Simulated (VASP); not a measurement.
# InH2 (P4_2/mnm) in VASP: a series of runs

Runs on InH2. Level: PBE. Tasks: single point.

Program: VASP 6.6.1. These are calculated values, not measurements. Logs are shortened: lines on timing, memory, paths and dates and some standing lists are left out, and cuts for length are marked.

### Step 1. The cell of the first run

The structure is tetragonal, space group P4_2/mnm (No. 136). The conventional cell has a = 4.660 Å, b = 4.660 Å, c = 3.137 Å, α = 90.00°, β = 90.00°, γ = 90.00°. Within 2.7 Å of In (site symmetry mmm) lie 6 H at 2.01 to 2.03 Å. H (site symmetry m2m) has 3 In at 2.01 to 2.03 Å and 1 H at 2.57 Å within 2.7 Å.

### Step 2. Single point, PBE

Contents of INCAR:

```
PREC = Accurate
ENCUT = 500
EDIFF = 1E-6
ISMEAR = 1
SIGMA = 0.01
LREAL = F
LASPH = T
NELM = 120
ALGO = Normal
ISIF = 2
LWAVE = F
LCHARG = T
GGA = PE
LELF = T
LVHAR = T
NBANDS = 24
GGA_COMPAT = F
```

Contents of KPOINTS:

```
Automatic mesh
0
Gamma
  4 4 6
```

Contents of POSCAR:

```
InH2
1.0
    4.6602890000      0.0000000000      0.0000000000
    0.0000000000      4.6602890000      0.0000000000
    0.0000000000      0.0000000000      3.1365650000
In H
2 4
Direct
    0.0000000000      0.0000000000      0.0000000000
    0.5000000000      0.5000000000      0.5000000000
    0.3053000000      0.3053000000      0.0000000000
    0.1947000000      0.8053000000      0.5000000000
    0.6947000000      0.6947000000      0.0000000000
    0.8053000000      0.1947000000      0.5000000000
```

Potentials or basis: VASP PAW PBE potentials, release 64 (In_d, H).

On the command line:

```bash
> cat potpaw_PBE.64/In_d/POTCAR potpaw_PBE.64/H/POTCAR > POTCAR
> mpirun -np 1 vasp_std > vasp.out
```

OUTCAR:

```text
PREC = Accurate
   ENCUT = 500
   EDIFF = 1E-6
   ISMEAR = 1
   LREAL = F
   LASPH = T
   NELM = 120
   ISIF = 2
   GGA = PE

 ion  position               nearest neighbor table
   1  0.000  0.000  0.000-   3 2.01   5 2.01   4 2.03   6 2.03   4 2.03   6 2.03   2 3.65   2 3.65
                             2 3.65   2 3.65   2 3.65   2 3.65   2 3.65   2 3.65
   2  0.500  0.500  0.500-   4 2.01   6 2.01   5 2.03   3 2.03   3 2.03   5 2.03   1 3.65   1 3.65
                             1 3.65   1 3.65   1 3.65   1 3.65   1 3.65   1 3.65
   3  0.305  0.305  0.000-   1 2.01   2 2.03   2 2.03
   4  0.195  0.805  0.500-   2 2.01   1 2.03   1 2.03
   5  0.695  0.695  0.000-   1 2.01   2 2.03   2 2.03
   6  0.805  0.195  0.500-   2 2.01   1 2.03   1 2.03

  LATTYP: Found a simple tetragonal cell.
 ALAT       =     4.6602890000
 C/A-ratio  =     0.6730408779

  Lattice vectors:

 A1 = (   4.6602890000,   0.0000000000,   0.0000000000)
 A2 = (   0.0000000000,   4.6602890000,   0.0000000000)
 A3 = (   0.0000000000,   0.0000000000,   3.1365650000)

Analysis of symmetry for initial positions (statically):
=====================================================================
 Subroutine PRICEL returns:
 Original cell was already a primitive cell.

 Routine SETGRP: Setting up the symmetry group for a
 simple tetragonal supercell.

 Subroutine GETGRP returns: Found 16 space group operations
 (whereof  8 operations were pure point group operations)
 out of a pool of 16 trial point group operations.

The static configuration has the point symmetry D_2h.
 The point group associated with its full space group is D_4h.

Analysis of symmetry for dynamics (positions and initial velocities):
=====================================================================
 Subroutine PRICEL returns:
 Original cell was already a primitive cell.

 Routine SETGRP: Setting up the symmetry group for a
 simple tetragonal supercell.

 Subroutine GETGRP returns: Found 16 space group operations
 (whereof  8 operations were pure point group operations)
 out of a pool of 16 trial point group operations.

The dynamic configuration has the point symmetry D_2h.
 The point group associated with its full space group is D_4h.

 Subroutine INISYM returns: Found 16 space group operations
 (whereof  8 operations are pure point group operations),
 and found     1 'primitive' translations

----------------------------------------------------------------------------------------

                                     Primitive cell

  volume of cell :      68.1208

  direct lattice vectors                    reciprocal lattice vectors
     4.660289000  0.000000000  0.000000000     0.214578967  0.000000000  0.000000000
     0.000000000  4.660289000  0.000000000     0.000000000  0.214578967  0.000000000
     0.000000000  0.000000000  3.136565000     0.000000000  0.000000000  0.318820111

  length of vectors
     4.660289000  4.660289000  3.136565000     0.214578967  0.214578967  0.318820111

  position of ions in fractional coordinates (direct lattice)
     0.000000000  0.000000000  0.000000000
     0.500000000  0.500000000  0.500000000
     0.305300000  0.305300000  0.000000000
     0.194700000  0.805300000  0.500000000
     0.694700000  0.694700000  0.000000000
     0.805300000  0.194700000  0.500000000

  ion indices of the primitive-cell ions
   primitive index   ion index
                 1           1
                 2           2
                 3           3
                 4           4
                 5           5
                 6           6

----------------------------------------------------------------------------------------

 KPOINTS: Automatic mesh

Automatic generation of k-mesh.
 Grid dimensions read from file:
 generate k-points for:    4    4    6

 Generating k-lattice:

  Cartesian coordinates                     Fractional coordinates (reciprocal lattice)
     0.053644742  0.000000000  0.000000000     0.250000000  0.000000000  0.000000000
     0.000000000  0.053644742  0.000000000     0.000000000  0.250000000  0.000000000
     0.000000000  0.000000000  0.053136685     0.000000000  0.000000000  0.166666667

  Length of vectors
     0.053644742  0.053644742  0.053136685

  Shift w.r.t. Gamma in fractional coordinates (k-lattice)
     0.000000000  0.000000000  0.000000000

 Subroutine IBZKPT returns following result:
 ===========================================

 Found     24 irreducible k-points:

 Following reciprocal coordinates:
            Coordinates               Weight
  0.000000  0.000000  0.000000      1.000000
  0.250000  0.000000  0.000000      4.000000
  0.500000  0.000000  0.000000      2.000000
  0.250000  0.250000  0.000000      4.000000
  0.500000  0.250000  0.000000      4.000000
  0.500000  0.500000  0.000000      1.000000
[... 16 lines left out ...]
  0.500000  0.250000  0.500000      4.000000
  0.500000  0.500000  0.500000      1.000000
   k-points           NKPTS =     24   k-points in BZ     NKDIM =     24   number of bands    NBANDS=     24
   number of dos      NEDOS =    301   number of ions     NIONS =      6
   total plane-waves  NPLWV =  31104
   dimension x,y,z NGX =    36 NGY =   36 NGZ =   24
   dimension x,y,z NGXF=    72 NGYF=   72 NGZF=   48
   ions per type =               2   4
   NGX,Y,Z   is equivalent  to a cutoff of  12.84, 12.84, 12.72 a.u.
   NGXF,Y,Z  is equivalent  to a cutoff of  25.68, 25.68, 25.44 a.u.
 SYSTEM =  unknown system
   PREC   = accura    normal or accurate (medium, high low for compatibility)
   ISTART =      0    job   : 0-new  1-cont  2-samecut
   ICHARG =      2    charge: 1-file 2-atom 10-const
   ISPIN  =      1    spin polarized calculation?
   LNONCOLLINEAR =      F non collinear calculations
   LSORBIT =      F    spin-orbit coupling
   LASPH  =      T    aspherical Exc in radial PAW
   ENCUT  =  500.0 eV  36.75 Ry    6.06 a.u.   8.50  8.50  5.72*2*pi/ulx,y,z
   NELM   =    120;   NELMIN=  2; NELMDL= -5     # of ELM steps
   EDIFF  = 0.1E-05   stopping-criterion for ELM
   LREAL  =      F    real-space projection
   EDIFFG = 0.1E-04   stopping-criterion for IOM
   NSW    =      0    number of steps for IOM
   IBRION =     -1    ionic relax: 0-MD 1-quasi-New 2-CG
   NFREE  =      0    steps in history (QN), initial steepest desc. (CG)
   ISIF   =      2    stress and relaxation
   ISYM   =      2    0-nonsym 1-usesym 2-fastsym
   POTIM  = 0.5000    time-step for ionic-motion
   TEBEG  =    0.0;   TEEND  =   0.0 temperature during run
   PSTRESS=    0.0 pullay stress
   NELECT =      30.0000    total number of electrons
   NUPDOWN=      -1.0000    fix difference up-down
   EMIN   =  10.00;   EMAX   =-10.00  energy-range for DOS
   EFERMI =   0.00;   METHOD = LEGACY
   ISMEAR =     1;   SIGMA  =   0.01  broadening in eV -4-tet -1-fermi 0-gaus
   EFERMI_NEDOS =   21; number of points for ismear=-14 and -15
   IALGO  =     38    algorithm
   IMIX   =      4    mixing-type and parameters
     AMIX     =   0.40;   BMIX     =  1.00
     AMIX_MAG =   1.60;   BMIX_MAG =  1.00
  volume/ion in A,a.u.               =      11.35        76.62
  Fermi-wavevector in a.u.,A,eV,Ry     =   1.245533  2.353716 21.107433  1.551353
  Thomas-Fermi vector in A             =   2.379751
   LORBIT       =      0    0 simple, 1 ext, 2 COOP (PROOUT), +10 PAW based schemes
   GGA     = PE    functional components
   LHFCALC =     F    Hartree Fock is set to
   AEXX    =    0.0000 exact exchange contribution
   IVDW    =     0    specifies the selected vdW correction
   LEPSILON=     F    determine dielectric tensor
   LRPA    =     F    only Hartree local field effects (RPA)
 non-spin polarized calculation
 Methfessel and Paxton  Order N= 1 SIGMA  =   0.01
  energy-cutoff  :      500.00
  volume of cell :       68.12
 maximum number of plane-waves:      1748
 NGX is ok and might be reduce to    36

 number of electron      29.9999989 magnetization

 Free energy of the ion-electron system (eV)
  ---------------------------------------------------
  ext. energy  EPLUGINS =         0.00000000
  ---------------------------------------------------
  free energy    TOTEN  =       -15.68936502 eV

  energy without entropy =      -15.68949326  energy(sigma->0) =      -15.68940776

 E-fermi :   6.4384     XC(G=0):  -9.7852

 val. band max:        6.4328959756   @ k =   0.2500   0.2500   0.0000
 cond. band min:       6.4711904944   @ k =   0.2500   0.2500   0.1667
 fundamental gap:      0.0382945188
 Fermi energy:         6.4383768526

 k-point     1 :       0.0000    0.0000    0.0000
  band No.  band energies     occupation
      1      -9.1247      2.00000
      2      -8.8605      2.00000
      3      -8.7879      2.00000
      4      -8.6536      2.00000
      5      -8.5229      2.00000
      6      -8.5229      2.00000
[... 16 lines left out ...]
     23      15.2430      0.00000
     24      15.9354      0.00000

 k-point     2 :       0.2500    0.0000    0.0000
  band No.  band energies     occupation
      1      -9.0776      2.00000
      2      -8.8888      2.00000
      3      -8.7572      2.00000
      4      -8.6209      2.00000
      5      -8.5178      2.00000
      6      -8.5125      2.00000
[... 16 lines left out ...]
     23      15.6165      0.00000
     24      16.7356      0.00000

 k-point     3 :       0.5000    0.0000    0.0000
  band No.  band energies     occupation
      1      -8.9727      2.00000
      2      -8.9727      2.00000
      3      -8.6600      2.00000
      4      -8.6600      2.00000
      5      -8.5495      2.00000
      6      -8.5495      2.00000
[... 16 lines left out ...]
     23      17.0096      0.00000
     24      17.0096      0.00000
[... 514 lines left out ...]
 k-point    23 :       0.5000    0.2500    0.5000
  band No.  band energies     occupation
      1      -8.9766      2.00000
      2      -8.9766      2.00000
      3      -8.6879      2.00000
      4      -8.6879      2.00000
      5      -8.5548      2.00000
      6      -8.5548      2.00000
[... 16 lines left out ...]
     23      16.7527      0.00000
     24      16.7527      0.00000

 k-point    24 :       0.5000    0.5000    0.5000
  band No.  band energies     occupation
      1      -8.9160      2.00000
      2      -8.9160      2.00000
      3      -8.6550      2.00000
      4      -8.6550      2.00000
      5      -8.6524      2.00000
      6      -8.6524      2.00000
[... 16 lines left out ...]
     23      18.1264      0.00000
     24      18.1264      0.00000

------------------------ aborting loop because EDIFF is reached ----------------------------------------

  FORCE on cell =-STRESS in cart. coord.  units (eV):
  Direction    XX          YY          ZZ          XY          YZ          ZX
  --------------------------------------------------------------------------------------
  -------------------------------------------------------------------------------------
  Total        3.9898143      3.9898143      8.6409308      0.0000000      0.0000000      0.0000000
  in kB       93.8389796     93.8389796    203.2315458      0.0000000      0.0000000      0.0000000
  external PRESSURE =     130.3031683 kB  Pullay stress =       0.0000000 kB

 VOLUME and BASIS-vectors are now :
 -----------------------------------------------------------------------------
  energy-cutoff  :      500.00
  volume of cell :       68.12
      direct lattice vectors                 reciprocal lattice vectors
     4.660289000  0.000000000  0.000000000     0.214578967  0.000000000  0.000000000
     0.000000000  4.660289000  0.000000000     0.000000000  0.214578967  0.000000000
     0.000000000  0.000000000  3.136565000     0.000000000  0.000000000  0.318820111

 POSITION                                       TOTAL-FORCE (eV/Angst)
 -----------------------------------------------------------------------------------
      0.00000      0.00000      0.00000         0.000000     -0.000000      0.000000
      2.33014      2.33014      1.56828         0.000000     -0.000000      0.000000
      1.42279      1.42279      0.00000        -0.147961     -0.147961     -0.000000
      0.90736      3.75293      1.56828         0.147961     -0.147961      0.000000
      3.23750      3.23750      0.00000         0.147961      0.147961      0.000000
      3.75293      0.90736      1.56828        -0.147961      0.147961      0.000000
 -----------------------------------------------------------------------------------
    total drift:                                0.000000      0.000000      0.000000

  FREE ENERGIE OF THE ION-ELECTRON SYSTEM (eV)
  ---------------------------------------------------
  free  energy   TOTEN  =       -15.6893650157 eV

  energy  without entropy=      -15.6894932629  energy(sigma->0) =      -15.68940776
```

It took 52 s on 1 thread of Intel Xeon (Emerald Rapids), shared host; peak memory 0.18 GiB.

What came out:

```yaml
Free_energy: -15.6894 eV
Pressure: 13.0 GPa
Largest_force: 0.209 eV/Å
Band_gap_on_the_k_mesh: zero (bands 15 and 16 overlap by 7.23 eV)
```

Forces in eV/Å, atoms in the order of the input:
```
In   0.000  0.000  0.000
In   0.000  0.000  0.000
H   -0.148 -0.148  0.000
H    0.148 -0.148  0.000
H    0.148  0.148  0.000
H   -0.148  0.148  0.000
```

Stress tensor (GPa, compression positive):
```
 9.38  0.00  0.00
 0.00  9.38  0.00
 0.00  0.00 20.32
```

Levels at points of the mesh, in eV from the Fermi level:
```
           k point  band 12  band 13  band 14  band 15  band 16  band 17  band 18  band 19
(0.00, 0.00, 0.00)    -5.97    -5.97    -5.20     0.14     2.14     3.60     3.60     5.32
(0.50, 0.00, 0.00)    -9.88    -4.31    -4.31     0.09     0.09     5.54     5.54     6.50
(0.50, 0.50, 0.00)    -8.76    -7.01    -7.01     4.10     4.10     4.62     4.62     7.03
(0.00, 0.00, 0.50)    -7.65    -3.46    -3.46    -1.16    -1.16     2.21     2.21     5.49
(0.50, 0.00, 0.50)    -6.82    -5.34    -5.34     0.58     0.58     1.39     1.39     3.09
(0.50, 0.50, 0.50)    -6.38    -4.24    -4.24    -3.13    -3.13     0.07     0.07     8.01
```

Caveat: the stress differs along the axes, from 9 to 20 GPa; spin-orbit coupling is left out, which moves the levels of the heavy elements.

### Step 3. Single point, PBE

Contents of INCAR:

```
SYSTEM = InH2
PREC     = Accurate       ! precision mode
ENCUT    = 500            ! plane-wave cutoff, eV
EDIFF    = 1E-6           ! SCF threshold, eV
ISMEAR   = 1              ! smearing method
SIGMA    = 0.062          ! smearing width, eV
LREAL    = .False.        ! projectors in reciprocal space
LASPH    = .True.         ! aspherical terms in the spheres
NELM     = 120            ! most SCF steps
ALGO     = Normal         ! electronic algorithm
ISIF     = 2              ! what is computed and relaxed
LWAVE    = .False.        ! write WAVECAR
LCHARG   = .False.        ! write CHGCAR
GGA      = PE             ! functional
NBANDS   = 24             ! bands
GGA_COMPAT= .False.
```

Contents of KPOINTS:

```
Automatic mesh
0
Gamma
  4 4 6
  0.5 0.5 0.5
```

POSCAR is that of step 2.

Potentials or basis: VASP PAW PBE potentials, release 64 (In_d, H).

On the command line:

```bash
> cat potpaw_PBE.64/In_d/POTCAR potpaw_PBE.64/H/POTCAR > POTCAR
> mpirun -np 1 vasp_std > vasp.out
```

Run time: 12 s. Hardware: 1 thread of Intel Xeon 8481C, shared host; peak memory 0.17 GiB.

Results (log left out):

| Property | Result |
| --- | --- |
| Free energy | -15.5924 eV |
| Pressure | 13.3 GPa |
| Largest force | 0.532 eV/Å |
| Band gap on the k mesh | zero (bands 15 and 16 overlap by 3.90 eV) |

Forces on the atoms (eV/Å):
```
In   0.000  0.000  0.000
In   0.000  0.000  0.000
H   -0.376 -0.376  0.000
H    0.376 -0.376  0.000
H    0.376  0.376  0.000
H   -0.376  0.376  0.000
```

Stress tensor (GPa, compression positive):
```
12.15  0.00  0.00
 0.00 12.15  0.00
 0.00  0.00 15.56
```

Levels at points of the mesh, in eV from the Fermi level:
```tsv
k point	band 13	band 14	band 15	band 16	band 17	band 18
(0.12, 0.12, 0.08)	-6.10	-3.99	-0.62	2.47	2.85	3.98
```

Caveat: the cell stands under pressure; spin-orbit coupling is left out, which moves the levels of the heavy elements.

The gap in the log of VASP goes by the Fermi energy; the results here count the filled bands.